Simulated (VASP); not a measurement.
# Cs (Fm-3m) in VASP: further runs

Cs is run at these levels: LDA; tasks: single point.

Everything below comes from runs of VASP 6.6.1. Logs are shortened: lines on timing, memory, paths and dates and some standing lists are left out, and cuts for length are marked.

## Step 1: The cell of the first run

The structure is cubic, space group Fm-3m (No. 225). The conventional cell has a = 6.238 Å, b = 6.238 Å, c = 6.238 Å, α = 90.00°, β = 90.00°, γ = 90.00°. Cs (site symmetry m-3m) has 12 Cs at 4.41 Å within 5.8 Å.

This isn't the form of Cs at room conditions, which is bcc.

## Step 2: Single point, LDA

Contents of INCAR:

```
ALGO = Normal
EDIFF = 1E-6
ENCUT = 500
GGA_COMPAT = F
ISIF = 2
ISMEAR = 0
LASPH = T
LCHARG = F
LREAL = F
LWAVE = F
NBANDS = 10
NELM = 120
PREC = Accurate
SIGMA = 0.1
```

Contents of KPOINTS:

```
k-points
0
Gamma
  12 12 12
```

Contents of POSCAR:

```
Cs
1.0
    0.0000000000      3.1189281069      3.1189281069
    3.1189281069      0.0000000000      3.1189281069
    3.1189281069      3.1189281069      0.0000000000
Cs
1
Direct
    0.0000000000      0.0000000000      0.0000000000
```

Potentials or basis: VASP PAW LDA potentials, release 64 (Cs_sv).

On the command line:

```console
> cat potpaw_LDA.64/Cs_sv/POTCAR > POTCAR
> mpirun -np 1 vasp_std > vasp.out
```

OUTCAR:

```text
EDIFF = 1E-6
   ENCUT = 500
   ISIF = 2
   ISMEAR = 0
   LASPH = T
   LREAL = F
   NELM = 120
   PREC = Accurate

 ion  position               nearest neighbor table
   1  0.000  0.000  0.000-

  LATTYP: Found a face centered cubic cell.
 ALAT       =     6.2378562138

  Lattice vectors:

 A1 = (   0.0000000000,   3.1189281069,   3.1189281069)
 A2 = (   3.1189281069,   0.0000000000,   3.1189281069)
 A3 = (   3.1189281069,   3.1189281069,   0.0000000000)

Analysis of symmetry for initial positions (statically):
=====================================================================
 Subroutine PRICEL returns:
 Original cell was already a primitive cell.

 Routine SETGRP: Setting up the symmetry group for a
 face centered cubic supercell.

 Subroutine GETGRP returns: Found 48 space group operations
 (whereof 48 operations were pure point group operations)
 out of a pool of 48 trial point group operations.

The static configuration has the point symmetry O_h .

Analysis of symmetry for dynamics (positions and initial velocities):
=====================================================================
 Subroutine PRICEL returns:
 Original cell was already a primitive cell.

 Routine SETGRP: Setting up the symmetry group for a
 face centered cubic supercell.

 Subroutine GETGRP returns: Found 48 space group operations
 (whereof 48 operations were pure point group operations)
 out of a pool of 48 trial point group operations.

The dynamic configuration has the point symmetry O_h .

 Subroutine INISYM returns: Found 48 space group operations
 (whereof 48 operations are pure point group operations),
 and found     1 'primitive' translations

----------------------------------------------------------------------------------------

                                     Primitive cell

  volume of cell :      60.6801

  direct lattice vectors                    reciprocal lattice vectors
     0.000000000  3.118928107  3.118928107    -0.160311486  0.160311486  0.160311486
     3.118928107  0.000000000  3.118928107     0.160311486 -0.160311486  0.160311486
     3.118928107  3.118928107  0.000000000     0.160311486  0.160311486 -0.160311486

  length of vectors
     4.410830429  4.410830429  4.410830429     0.277667639  0.277667639  0.277667639

  position of ions in fractional coordinates (direct lattice)
     0.000000000  0.000000000  0.000000000

  ion indices of the primitive-cell ions
[... 78 lines left out ...]
   IBRION =     -1    ionic relax: 0-MD 1-quasi-New 2-CG
   NFREE  =      0    steps in history (QN), initial steepest desc. (CG)
   ISIF   =      2    stress and relaxation
   ISYM   =      2    0-nonsym 1-usesym 2-fastsym
   POTIM  = 0.5000    time-step for ionic-motion
   TEBEG  =    0.0;   TEEND  =   0.0 temperature during run
   PSTRESS=    0.0 pullay stress
   NELECT =       9.0000    total number of electrons
   NUPDOWN=      -1.0000    fix difference up-down
   EMIN   =  10.00;   EMAX   =-10.00  energy-range for DOS
   EFERMI =   0.00;   METHOD = LEGACY
   ISMEAR =     0;   SIGMA  =   0.10  broadening in eV -4-tet -1-fermi 0-gaus
   EFERMI_NEDOS =   21; number of points for ismear=-14 and -15
   IALGO  =     38    algorithm
   IMIX   =      4    mixing-type and parameters
     AMIX     =   0.40;   BMIX     =  1.00
     AMIX_MAG =   1.60;   BMIX_MAG =  1.00
  volume/ion in A,a.u.               =      60.68       409.49
  Fermi-wavevector in a.u.,A,eV,Ry     =   0.866577  1.637592 10.217364  0.750955
  Thomas-Fermi vector in A             =   1.984986
   LORBIT       =      0    0 simple, 1 ext, 2 COOP (PROOUT), +10 PAW based schemes
   GGA     = CA    functional components
   LHFCALC =     F    Hartree Fock is set to
   AEXX    =    0.0000 exact exchange contribution
   IVDW    =     0    specifies the selected vdW correction
   LEPSILON=     F    determine dielectric tensor
   LRPA    =     F    only Hartree local field effects (RPA)
 non-spin polarized calculation
 Gauss-broadening in eV      SIGMA  =   0.10
  energy-cutoff  :      500.00
  volume of cell :       60.68
 maximum number of plane-waves:      1572
   NGX = 17   NGY = 17   NGZ = 17

 number of electron       8.9999998 magnetization

 Free energy of the ion-electron system (eV)
  ---------------------------------------------------
  ext. energy  EPLUGINS =         0.00000000
  ---------------------------------------------------
  free energy    TOTEN  =        -0.82689812 eV

  energy without entropy =       -0.81964873  energy(sigma->0) =       -0.82327342

 E-fermi :   2.4245     XC(G=0):  -7.4650

 val. band max:        2.4083430139   @ k =  -0.4167   0.4167   0.0833
 cond. band min:       2.4335832583   @ k =   0.5000   0.1667   0.0833
 fundamental gap:      0.0252402444
 Fermi energy:         2.4244966204

 k-point     1 :       0.0000    0.0000    0.0000
  band No.  band energies     occupation
      1     -21.2412      2.00000
      2      -7.6151      2.00000
      3      -7.6151      2.00000
      4      -7.6151      2.00000
      5       0.2689      2.00000
      6       5.1598      0.00000
      7       5.1598      0.00000
      8       5.1598      0.00000
      9       7.1406      0.00000
     10       7.1406      0.00000
[... 287 lines left out ...]
 k-point    24 :      -0.4167    0.1667    0.0000
  band No.  band energies     occupation
      1     -21.1286      2.00000
      2      -8.5034      2.00000
      3      -7.9243      2.00000
      4      -7.7710      2.00000
      5       2.6112      0.00829
      6       3.8127      0.00000
      7       4.7223      0.00000
      8       5.3592      0.00000
      9       8.1206      0.00000
     10       8.5886      0.00000

 [... further k-points ...]

------------------------ aborting loop because EDIFF is reached ----------------------------------------

  FORCE on cell =-STRESS in cart. coord.  units (eV):
  Direction    XX          YY          ZZ          XY          YZ          ZX
  --------------------------------------------------------------------------------------
  -------------------------------------------------------------------------------------
  Total        0.7513606      0.7513606      0.7513606      0.0000000      0.0000000      0.0000000
  in kB       19.8386860     19.8386860     19.8386860      0.0000000      0.0000000      0.0000000
  external PRESSURE =      19.8386860 kB  Pullay stress =       0.0000000 kB

 VOLUME and BASIS-vectors are now :
 -----------------------------------------------------------------------------
  energy-cutoff  :      500.00
  volume of cell :       60.68
      direct lattice vectors                 reciprocal lattice vectors
     0.000000000  3.118928107  3.118928107    -0.160311486  0.160311486  0.160311486
     3.118928107  0.000000000  3.118928107     0.160311486 -0.160311486  0.160311486
     3.118928107  3.118928107  0.000000000     0.160311486  0.160311486 -0.160311486

 POSITION                                       TOTAL-FORCE (eV/Angst)
 -----------------------------------------------------------------------------------
      0.00000      0.00000      0.00000         0.000000      0.000000      0.000000
 -----------------------------------------------------------------------------------
    total drift:                                0.000000      0.000000      0.000000

  FREE ENERGIE OF THE ION-ELECTRON SYSTEM (eV)
  ---------------------------------------------------
  free  energy   TOTEN  =        -0.8268981172 eV

  energy  without entropy=       -0.8196487323  energy(sigma->0) =       -0.82327342
```

stdout:

```text
POSCAR found type information on POSCAR Cs
 POSCAR found :  1 types and       1 ions
 scaLAPACK will be used
 LDA part: xc-table for (Slater(with rela. corr.)+CA(PZ))
 , standard interpolation
 POSCAR, INCAR and KPOINTS ok, starting setup
 FFT: planning ... GRIDC
 FFT: planning ... GRID_SOFT
 FFT: planning ... GRID
 WAVECAR not read
 entering main loop
```

Wall time 9.6 s (1 thread of Intel Xeon (Emerald Rapids), shared host); peak memory 0.17 GiB.

What came out:

```
Free energy            : -0.8269 eV
Pressure               : 2.0 GPa
Band gap on the k mesh : zero (an odd number of electrons rules out a gap without spin polarisation)
```

Levels at points of the mesh, in eV from the Fermi level:
| k point | band 3 | band 4 | band 5 | band 6 | band 7 | band 8 |
| --- | --- | --- | --- | --- | --- | --- |
| (0.00, 0.00, 0.00) | -10.04 | -10.04 | -2.16 | 2.74 | 2.74 | 2.74 |
| (0.50, 0.00, 0.00) | -10.16 | -10.16 | -0.35 | 2.18 | 2.49 | 2.49 |
| (0.50, 0.50, 0.00) | -10.38 | -10.38 | -0.44 | 0.40 | 3.40 | 6.33 |

Caveat: spin-orbit coupling is left out, which moves the levels of the heavy elements.

## Step 3: Single point, LDA

This run uses another cell than the first one, of 96.49 Å³/atom.

Contents of INCAR:

```
  PREC = Accurate
  ENCUT = 500
  EDIFF = 1E-6
  ISMEAR = 0
  SIGMA = 0.1
  LREAL = F
  LASPH = T
  NELM = 120
  ALGO = Normal
  ISIF = 2
  LWAVE = F
  LCHARG = F
  GGA = CA
  NBANDS = 10
  GGA_COMPAT = F
```

Contents of KPOINTS:

```
Automatic mesh
0
Gamma
  12 12 12
```

Contents of POSCAR:

```
Cs
1.0
    0.0000000000      3.6404451111      3.6404451111
    3.6404451111      0.0000000000      3.6404451111
    3.6404451111      3.6404451111      0.0000000000
Cs
1
Direct
    0.0000000000      0.0000000000      0.0000000000
```

Potentials or basis: VASP PAW LDA potentials, release 64 (Cs_sv).

On the command line:

```console
> cat potpaw_LDA.64/Cs_sv/POTCAR > POTCAR
> mpirun -np 1 vasp_std > vasp.out
```

Wall time 40 s (1 thread of Intel Xeon 8481C, shared host); peak memory 0.22 GiB.

Results (log left out):

```
Free energy            : -0.9958 eV
Pressure               : 0.0 GPa
Band gap on the k mesh : zero (an odd number of electrons rules out a gap without spin polarisation)
```

Levels at points of the mesh, in eV from the Fermi level:
```
           k point  band 2  band 3  band 4  band 5  band 6  band 7  band 8  band 9
(0.00, 0.00, 0.00)  -10.42  -10.42  -10.42   -1.86    2.49    2.49    2.49    3.76
(0.50, 0.00, 0.00)  -10.67  -10.45  -10.45   -0.12    1.04    2.34    2.34    4.72
(0.50, 0.50, 0.00)  -10.65  -10.51  -10.51    0.14    0.91    1.80    4.58    4.58
```

Caveat: spin-orbit coupling is left out, which moves the levels of the heavy elements.

## Step 4: Single point, LDA

This run uses another cell than the first one, of 96.49 Å³/atom.

Contents of INCAR:

```
SYSTEM = Cs
PREC     = Accurate       ! precision mode
ENCUT    = 500            ! plane-wave cutoff, eV
EDIFF    = 1E-6           ! SCF threshold, eV
ISMEAR   = 0              ! smearing method
SIGMA    = 0.1            ! smearing width, eV
LREAL    = .FALSE.        ! projectors in reciprocal space
LASPH    = .TRUE.         ! aspherical terms in the spheres
NELM     = 120            ! most SCF steps
ALGO     = Normal         ! electronic algorithm
ISIF     = 2              ! what is computed and relaxed
LWAVE    = .FALSE.        ! write WAVECAR
LCHARG   = .FALSE.        ! write CHGCAR
GGA      = CA             ! functional
NBANDS   = 10             ! bands
GGA_COMPAT= .FALSE.
```

Contents of KPOINTS:

```
regular mesh
0
G
  12 12 12
  0 0 0
```

POSCAR is that of step 3.

On the command line:

```console
> cat potpaw_LDA.64/Cs_sv/POTCAR > POTCAR
> mpirun -np 1 vasp_std > vasp.out
```

Wall time 30 s (1 thread of Intel Xeon 8481C, shared host); peak memory 0.23 GiB.

Results (log left out):

- Free energy: -0.9958 eV
- Pressure: 0.0 GPa
- Band gap on the k mesh: zero (an odd number of electrons rules out a gap without spin polarisation)

Levels at points of the mesh, in eV from the Fermi level:
| k point | band 3 | band 4 | band 5 | band 6 | band 7 | band 8 |
| --- | --- | --- | --- | --- | --- | --- |
| (0.00, 0.00, 0.00) | -10.42 | -10.42 | -1.86 | 2.49 | 2.49 | 2.49 |
| (0.50, 0.00, 0.00) | -10.45 | -10.45 | -0.12 | 1.04 | 2.34 | 2.34 |
| (0.50, 0.50, 0.00) | -10.51 | -10.51 | 0.14 | 0.91 | 1.80 | 4.58 |

Caveat: spin-orbit coupling is left out, which moves the levels of the heavy elements.

## Step 5: Single point, LDA

This run uses another cell than the first one, of 123.10 Å³/atom.

Contents of INCAR:

```
SYSTEM = Cs
ALGO = Normal ; EDIFF = 1E-6
ENCUT = 500 ; GGA = CA
GGA_COMPAT = .False. ; ISIF = 2
ISMEAR = 0 ; LASPH = .True.
LCHARG = .False. ; LREAL = .False.
LWAVE = .False. ; NBANDS = 10
NELM = 120 ; PREC = Accurate
SIGMA = 0.1
```

Contents of KPOINTS:

```
k-points
0
Gamma
  4 4 4
  0 0 0
```

Contents of POSCAR:

```
Cs
1.0
    0.0000000000      3.9483357400      3.9483357400
    3.9483357400      0.0000000000      3.9483357400
    3.9483357400      3.9483357400      0.0000000000
Cs
1
Direct
    0.0000000000      0.0000000000      0.0000000000
```

Potentials or basis: VASP PAW LDA potentials, release 64 (Cs_sv).

On the command line:

```console
> cat potpaw_LDA.64/Cs_sv/POTCAR > POTCAR
> mpirun -np 1 vasp_std > vasp.out
```

OUTCAR:

```text
SYSTEM = Cs
   EDIFF = 1E-6
   ENCUT = 500
   GGA = CA
   ISIF = 2
   ISMEAR = 0
   LASPH = .True.
   LREAL = .False.
   NELM = 120
   PREC = Accurate

 ion  position               nearest neighbor table
   1  0.000  0.000  0.000-

  LATTYP: Found a face centered cubic cell.
 ALAT       =     7.8966714800

  Lattice vectors:

 A1 = (   0.0000000000,   3.9483357400,   3.9483357400)
 A2 = (   3.9483357400,   0.0000000000,   3.9483357400)
 A3 = (   3.9483357400,   3.9483357400,   0.0000000000)

Analysis of symmetry for initial positions (statically):
=====================================================================
 Subroutine PRICEL returns:
 Original cell was already a primitive cell.

 Routine SETGRP: Setting up the symmetry group for a
 face centered cubic supercell.

 Subroutine GETGRP returns: Found 48 space group operations
 (whereof 48 operations were pure point group operations)
 out of a pool of 48 trial point group operations.

The static configuration has the point symmetry O_h .

Analysis of symmetry for dynamics (positions and initial velocities):
[... 147 lines left out ...]

 k-point     1 :       0.0000    0.0000    0.0000
  band No.  band energies     occupation
      1     -23.7278      2.00000
      2     -10.4738      2.00000
      3     -10.4738      2.00000
      4     -10.4738      2.00000
      5      -1.4855      2.00000
      6       2.4773      0.00000
      7       2.4773      0.00000
      8       2.4773      0.00000
      9       3.4807      0.00000
     10       3.4807      0.00000
[... 79 lines left out ...]
 k-point     8 :      -0.2500    0.5000    0.2500
  band No.  band energies     occupation
      1     -23.7220      2.00000
      2     -10.5461      2.00000
      3     -10.5461      2.00000
      4     -10.5153      2.00000
      5       0.9541      0.00000
      6       1.3114      0.00000
      7       1.3114      0.00000
      8       2.0250      0.00000
      9       4.1743      0.00000
     10       4.3469      0.00000

------------------------ aborting loop because EDIFF is reached ----------------------------------------

  FORCE on cell =-STRESS in cart. coord.  units (eV):
  Direction    XX          YY          ZZ          XY          YZ          ZX
  --------------------------------------------------------------------------------------
  -------------------------------------------------------------------------------------
  Total       -0.3112578     -0.3112578     -0.3112578     -0.0000000     -0.0000000      0.0000000
  in kB       -4.0509666     -4.0509666     -4.0509666     -0.0000000     -0.0000000      0.0000000
  external PRESSURE =      -4.0509666 kB  Pullay stress =       0.0000000 kB

 VOLUME and BASIS-vectors are now :
 -----------------------------------------------------------------------------
  energy-cutoff  :      500.00
  volume of cell :      123.10
      direct lattice vectors                 reciprocal lattice vectors
     0.000000000  3.948335740  3.948335740    -0.126635634  0.126635634  0.126635634
     3.948335740  0.000000000  3.948335740     0.126635634 -0.126635634  0.126635634
     3.948335740  3.948335740  0.000000000     0.126635634  0.126635634 -0.126635634

 POSITION                                       TOTAL-FORCE (eV/Angst)
 -----------------------------------------------------------------------------------
      0.00000      0.00000      0.00000        -0.000000      0.000000      0.000000
 -----------------------------------------------------------------------------------
    total drift:                               -0.000000     -0.000000     -0.000000

  FREE ENERGIE OF THE ION-ELECTRON SYSTEM (eV)
  ---------------------------------------------------
  free  energy   TOTEN  =        -0.9281749170 eV

  energy  without entropy=       -0.9221052675  energy(sigma->0) =       -0.92514009
```

Run time: 4.7 s. Hardware: 1 thread of Intel Xeon 8481C, shared host; peak memory 0.19 GiB.

Results:

```
Free energy            : -0.9282 eV
Pressure               : -0.4 GPa
Band gap on the k mesh : zero (an odd number of electrons rules out a gap without spin polarisation)
```

Caveat: spin-orbit coupling is left out, which moves the levels of the heavy elements.

## Step 6: Overview

```csv
cell,k mesh,gap on the mesh (eV),pressure (GPa)
"a = 4.411 Å, angles 60.0°, 1 atom",12 × 12 × 12,none,2.0
"a = 5.148 Å, angles 60.0°, 1 atom",12 × 12 × 12,none,0.0
"a = 5.584 Å, angles 60.0°, 1 atom",4 × 4 × 4,none,-0.4
```

Alike in all rows: task single point; level LDA; potentials or basis VASP PAW LDA potentials, release 64 (Cs_sv); no spin polarisation; cutoff (eV) 500; smearing gaussian 0.1 eV.

Caveats: spin-orbit coupling is left out, which moves the levels of the heavy elements.

Absolute energies hang on the potentials; compare differences alone.

The gap in the log of VASP goes by the Fermi energy; the results here count the filled bands.